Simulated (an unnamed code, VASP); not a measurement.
**GaN: VASP beside the unnamed code**

```
CELL_PARAMETERS angstrom
3.27606 0.00000 0.00000
-1.63803 2.75451 0.00000
0.00000 0.00000 24.60000
ATOMIC_POSITIONS crystal
Ga 0.33140 0.66279 0.33333
N 0.66860 0.33721 0.33333
```

Change from the starting cell: uniaxial_x strain +3.0%.

Alike in both runs: task single point; functional HSE06; k mesh 6 × 6 × 1; no spin polarisation.

|  | VASP | unnamed code |
| --- | --- | --- |
| version | VASP 6.6.1 | unnamed code |
| potentials or method | VASP PAW PBE potentials, release 64 (Ga_d, N) | plane waves, PAW |
| plane-wave cutoff (eV) | 520 | 420 |
| occupations | gaussian, width 0.01 eV | fixed |
| valence electrons in the cell | 18 | 18 |

|  | VASP | unnamed code | unnamed code less VASP |
| --- | --- | --- | --- |
| gap on the k mesh at the Fermi level (eV) | 3.31 | 3.31 | -0.006 |
| rms of the force components (eV/Å) | 0.004 | 0.001 | -0.0032 |

Atom by atom the forces differ by 0.003 eV/Å (rms over components). The unnamed code's warnings: stress exchange threshold loose, stress scf threshold loose.

Cost of the runs:

- unnamed code: 18 s of wall time on 1 NVIDIA H100 GPU, with 2 threads of an AMD EPYC 7R13 (Zen 3).

Each time is that of a single run on a shared host, so it is rough. A run may also have computed things that aren't shown. The unnamed code was a development build.
